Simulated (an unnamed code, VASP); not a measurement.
**Two plane-wave programs on Al3C4**

```
Al C
1.0
     4.08900    0.00000    0.00000
     0.00000    4.08900    0.00000
     0.00000    0.00000    4.90381
Al C
3 4
Direct
  0.00000 0.00000 0.25991
  0.00000 0.00000 0.74009
  0.50000 0.50000 0.00000
  0.31899 0.31899 0.50000
  0.68101 0.68101 0.50000
  0.68101 0.31899 0.50000
  0.31899 0.68101 0.50000
```

Alike in both runs: functional PBE; k mesh 10 × 10 × 8; occupations gaussian, width 0.1 eV; no spin polarisation.

The unnamed code relaxed the structure, and its values are those at the end. VASP's run is a single point on that final structure, the one shown.

|  | VASP | unnamed code |
| --- | --- | --- |
| version | VASP 6.6.1 | unnamed code |
| potentials or method | VASP PAW PBE potentials, release 64 (Al, C_h) | scalar-relativistic, plane waves, PAW |
| plane-wave cutoff (eV) | 1300 | 420 |
| valence electrons in the cell | 25 | 25 |

```csv
,VASP,unnamed code,unnamed code less VASP
gap on the k mesh at the Fermi level (eV),none,none,-
pressure (GPa),-0.1,0.0,+0.07
```

A gap of «none» marks a metal or a gap that the smearing closes. The functional is the same, so the differences come from potentials, cutoffs and numerics.

Run times:

|  | unnamed code | VASP |
| --- | --- | --- |
| wall time | 158 s | not given |
| run on | 1 thread | 1 core |
| processor | Arm Neoverse N1 | AMD EPYC 9R45 (Zen 5) |
| launch command | `dft run input.yaml --threads 1 --pin off --max-ram 2560MiB --backend cpu --events-out ev --progress --plain --runs-dir out` | `mpirun -np 1 vasp_std > vasp.out` |

Each run was timed once on a host shared with other jobs, which can slow it. The unnamed code's time covers its whole relaxation, of 8 steps. The unnamed code was a development build. These times show the scale of the cost.
